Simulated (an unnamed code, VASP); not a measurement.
Sb: VASP beside the unnamed code

Contents of INCAR:

```
SYSTEM = Sb
  PREC = Accurate
  ENCUT = 600
  EDIFF = 1E-7
  ISMEAR = 0
  SIGMA = 0.1
  LREAL = .FALSE.
  LASPH = .TRUE.
  NELM = 60
  ALGO = Normal
  ISIF = 3
  LWAVE = .FALSE.
  LCHARG = .FALSE.
  GGA = PE
  IBRION = 2
  NSW = 90
  EDIFFG = -0.04
```

Contents of KPOINTS:

```
Automatic mesh
0
G
  6 6 4
  0 0 0
```

POSCAR

```
Sb
1.0
    4.3996000742      0.0000000000      0.0000000000
   -2.1998000371      3.8101654308      0.0000000000
    0.0000000000      0.0000000000      7.2593401225
Sb
4
Direct
    0.3333333333      0.6666666667      0.4375000000
    0.6666666667      0.3333333333      0.9375000000
    0.6666666667      0.3333333333      0.5625000000
    0.3333333333      0.6666666667      0.0625000000
```

Input for the unnamed code:

```yaml
crystal:
  lattice:
    - [4.3996000742, 0.0, 0.0]
    - [-2.1998000371, 3.8101654308, 0.0]
    - [0.0, 0.0, 7.2593401225]
  atoms:
    - { symbol: Sb, position: [0.3333333333, 0.6666666667, 0.4375] }
    - { symbol: Sb, position: [0.6666666667, 0.3333333333, 0.9375] }
    - { symbol: Sb, position: [0.6666666667, 0.3333333333, 0.5625] }
    - { symbol: Sb, position: [0.3333333333, 0.6666666667, 0.0625] }
basis:
  ecutwfc: 420
kpoints:
  mp_grid: { grid: [6, 6, 4] }
hamiltonian:
  xc: pbe
scf:
  occupations: { method: gaussian, width: 0.1 }
  lower_state_search: "off"
output:
  forces: true
  stress: true
  eigenvalues: true
relax:
  adjacent_minimum: "off"
  f_tol: 0.04
  max_steps: 70
  cell: { stress_tol: 0.4 }
```

Alike in both runs: task relaxation of cell and atoms; functional PBE; k mesh 6 × 6 × 4; occupations gaussian, width 0.1 eV; no spin polarisation.

|  | VASP | unnamed code |
| --- | --- | --- |
| version | VASP 6.6.1 | unnamed code |
| potentials or method | VASP PAW PBE potentials, release 64 (Sb), cutoff 600 eV | scalar-relativistic, plane waves, PAW |
| valence electrons in the cell | 20 | 60 |

The unnamed code gave:

- gap on the k mesh at the Fermi level, each at its own relaxed structure (eV): none
- relaxed volume (Å³/atom): 38.94
- relaxed length of the cell vector where the two differ most in proportion (Å): 6.470

Task: Estimate VASP's values.

Result: gap on the k mesh at the Fermi level, each at its own relaxed structure (eV): none; relaxed volume (Å³/atom): 39.20; relaxed length of the cell vector where the two differ most in proportion (Å): 6.522.

A gap of «none» marks a metal or a gap that the smearing closes. VASP's potentials hold 20 valence electrons a cell and the unnamed code's 60, so a difference there can come from the potentials and not from the codes.

Spin-orbit coupling is off throughout. Noted on VASP's run: the volume moved by over 15 %.
